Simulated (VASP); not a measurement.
**Al5Cl: single point with PBE**

Crystal: Al5Cl.

```
CELL_PARAMETERS angstrom
5.59900 0.00000 0.00000
0.00000 5.59900 0.00000
0.00000 0.00000 5.59900
ATOMIC_POSITIONS crystal
Al 0.25456 0.25456 0.25456
Al 0.74544 0.74544 0.25456
Al 0.74544 0.25456 0.74544
Al 0.25456 0.74544 0.74544
Al 0.00000 0.00000 0.00000
Cl 0.50000 0.50000 0.50000
```

The cell was generated, and may not be a known phase.

| Quantity | Value |
| --- | --- |
| Program | VASP 6.6.1 |
| Task | single point |
| Functional | PBE |
| Potentials or basis | VASP PAW PBE potentials, release 64 (Al, Cl) |
| Cutoff | 500 eV |
| k mesh | 4 × 4 × 4 |
| Occupations | gaussian, width 0.1 eV |
| Spin | no spin polarisation |
| Dipole correction | no |
| Further INCAR settings | ALGO = Normal; EDIFF = 1e-06; NBANDS = 20 |

```yaml
Pressure: 0.2 GPa
Largest_force: 0.005 eV/Å
Band_gap_on_the_k_mesh: zero (bands 11 and 12 overlap by 0.33 eV)
```

Forces in eV/Å, atoms in the order of the input:
```
Al  -0.003 -0.003 -0.003
Al   0.003  0.003 -0.003
Al   0.003 -0.003  0.003
Al  -0.003  0.003  0.003
Al   0.000  0.000  0.000
Cl   0.000  0.000  0.000
```

Levels at points of the mesh, in eV from the Fermi level:
```tsv
k point	band 8	band 9	band 10	band 11	band 12	band 13	band 14	band 15
(0.00, 0.00, 0.00)	-3.06	-2.15	-1.47	-1.47	1.67	1.67	1.67	2.30
(0.50, 0.00, 0.00)	-3.09	-0.67	-0.53	-0.20	0.63	0.86	0.86	1.33
(0.50, 0.50, 0.00)	-3.64	-1.26	-0.74	-0.28	-0.28	1.31	1.31	2.02
(0.50, 0.50, 0.50)	-4.06	-1.00	-1.00	-1.00	-0.36	2.16	2.16	2.16
```

It took 42 s on 1 thread of Intel(R) Xeon(R) Processor (Emerald Rapids), on a shared host, peak memory 0.26 GiB.
